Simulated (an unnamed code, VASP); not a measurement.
**One calculation of ZrC, two programs**

Contents of INCAR:

```
PREC = Accurate ; ENCUT = 600
EDIFF = 1E-7 ; ISMEAR = -1
SIGMA = 0.1 ; LREAL = F
LASPH = T ; NELM = 200
ALGO = Normal ; ISIF = 3
LWAVE = F ; LCHARG = F
LMAXMIX = 4 ; LDAU = T
LDAUTYPE = 2 ; LDAUL = 2 -1
LDAUU = 5 0 ; LDAUJ = 0 0
LDAUPRINT = 1 ; GGA = PE
IBRION = 2 ; NSW = 60
EDIFFG = -0.01 ; GGA_COMPAT = F
NELMIN = 4
```

File KPOINTS:

```
regular mesh
0
Gamma
  7 7 7
```

Contents of POSCAR:

```
ZrC
1.0
    0.0000000000      2.2457100000      2.2457100000
    2.2457100000      0.0000000000      2.2457100000
    2.2457100000      2.2457100000      0.0000000000
Zr C
1 1
Direct
    0.0000000000      0.0000000000      0.0000000000
    0.5000000000      0.5000000000      0.5000000000
```

Input for the unnamed code:

```yaml
crystal:
  lattice:
    - [0.0, 2.24571, 2.24571]
    - [2.24571, 0.0, 2.24571]
    - [2.24571, 2.24571, 0.0]
  atoms:
    - { symbol: Zr, position: [0.0, 0.0, 0.0] }
    - { symbol: C, position: [0.5, 0.5, 0.5] }
  symmetry: { tolerance: 0.0003 }
kpoints:
  mp_grid: { grid: [7, 7, 7], shift: [0, 0, 0] }
magnetization:
  spin_polarized: false
scf:
  occupations: { method: fermi_dirac }
  convergence: { dr2_threshold: 1.0e-06 }
hamiltonian:
  pseudopotentials: { kind: paw }
  xc: pbe
  hubbard: { sites: [{ species: Zr, l: d, u_eff: 5.0 }], double_counting: fll }
basis:
  ecutwfc: 420
output:
  forces: true
  stress: true
  eigenvalues: true
  write_density: true
  write_potential: true
  elf: true
  volumetric_format: npy
relax:
  max_steps: 40
  cell: {}
```

Alike in both runs: task relaxation of cell and atoms; functional PBE; k mesh 7 × 7 × 7; no spin polarisation; Hubbard terms Zr d U = 5.0 eV.

```csv
,VASP,unnamed code
version,VASP 6.6.1,unnamed code
potentials or method,"VASP PAW PBE potentials, release 64 (Zr_sv, C), cutoff 600 eV",PAW plane waves
occupations,"fermi-dirac, width 0.1 eV",fermi-dirac
valence electrons in the cell,16,16
```

```tsv
	VASP	unnamed code	unnamed code less VASP
gap on the k mesh at the Fermi level, each at its own relaxed structure (eV)	none	none	-
relaxed volume (Å³/atom)	13.88	13.52	-0.357
relaxed cell length with the largest relative difference (Å)	3.399	3.369	-0.0294
```

The programs project onto different local orbitals, so the same U acts differently, and such runs can settle in different states. A gap of «none» marks a metal or a gap that the smearing closes. The unnamed code's warnings: filled band counts differ across k points, force scf threshold loose, stress scf threshold loose.

Noted on VASP's run: the volume moved by over 15 %.

Time and hardware:

- unnamed code: 10 s of wall time on 1 thread of an Intel Xeon Platinum 8259CL (Skylake/Cascade Lake), started by `dft run input.yaml --threads 1 --pin off --max-ram 2560MiB --backend cpu --events-out ev --progress --plain --runs-dir out`.

Each run was timed once on a shared host, so it is rough. The unnamed code's time covers its whole relaxation, of 8 steps. The unnamed code was a development build. These times show the scale of the cost.
